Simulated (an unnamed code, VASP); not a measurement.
# KTi in VASP and in the unnamed code

Contents of INCAR:

```
SYSTEM = KTi
ALGO = Normal
DIPOL = 0.5 0.5 0.294
EDIFF = 1E-6
ENCUT = 400
GGA = PE
GGA_COMPAT = .False.
IDIPOL = 3
ISIF = 2
ISMEAR = 0
ISPIN = 2
LASPH = .True.
LCHARG = .False.
LDIPOL = .True.
LMAXMIX = 4
LORBIT = 11
LREAL = .False.
LWAVE = .False.
MAGMOM = 0 1
NBANDS = 22
NELM = 200
NELMDL = -8
PREC = Accurate
SIGMA = 0.1
```

Contents of KPOINTS:

```
k-points
0
Gamma
  4 4 1
  0 0 0
```

The input POSCAR:

```
KTi
1.0
    4.9909358335      0.0000000000      0.0000000000
    0.0000000000      4.9909358335      0.0000000000
    0.0000000000      0.0000000000     23.8000000000
K Ti
1 1
Direct
    0.5000000000      0.5000000000      0.2941176471
    0.0000000000      0.0000000000      0.2941176471
```

Input for the unnamed code:

```yaml
crystal:
  lattice:
    - [4.9909358335, 0.0, 0.0]
    - [0.0, 4.9909358335, 0.0]
    - [0.0, 0.0, 23.8]
  atoms:
    - { symbol: K, position: [0.5, 0.5, 0.2941176471] }
    - { symbol: Ti, position: [0.0, 0.0, 0.2941176471], spin: 1.0 }
  periodic: [true, true, false]
basis:
  ecutwfc: 420
kpoints:
  mp_grid: { grid: [4, 4, 1] }
hamiltonian:
  xc: pbe
scf:
  occupations: { method: gaussian, width: 0.1 }
  lower_state_search: "off"
output:
  forces: true
  stress: true
  eigenvalues: true
  populations: true
magnetization:
  spin_polarized: true
```

Change from the starting cell: species swapped into a sheet of the SeBr type.

Alike in both runs: task single point; functional PBE; k mesh 4 × 4 × 1; occupations gaussian, width 0.1 eV; collinear spin.

|  | VASP | unnamed code |
| --- | --- | --- |
| version | VASP 6.6.1 | unnamed code |
| potentials or method | VASP PAW PBE potentials, release 64 (K_sv, Ti_sv) | scalar-relativistic, plane waves, PAW |
| plane-wave cutoff (eV) | 400 | 420 |
| valence electrons in the cell | 21 | 21 |

|  | VASP | unnamed code | unnamed code less VASP |
| --- | --- | --- | --- |
| gap on the k mesh at the Fermi level (eV) | none | none | - |
| net moment per atom (μB) | 1.56 | 1.56 | 0.000 |
| size of the moment on the site where the two differ most (μB) | 2.02 | 2.35 | +0.330 |

Site moments also hang on the region over which each program counts them. A gap of «none» marks a metal or a gap that the smearing closes.

Time and hardware:

|  | VASP | unnamed code |
| --- | --- | --- |
| wall time | not given | 16 s |
| run on | 1 core | 1 thread |
| processor | Intel Xeon 8259CL | Arm Neoverse V1 |
| launch command | `mpirun -np 1 vasp_std > vasp.out` | `dft run input.yaml --threads 1 --pin off --max-ram 2048MiB --backend cpu --events-out ev --progress --plain --runs-dir out` |

Each time is that of a single run on a host shared with other jobs, which can slow it. A run may also have computed things that aren't shown. The unnamed code was a development build.
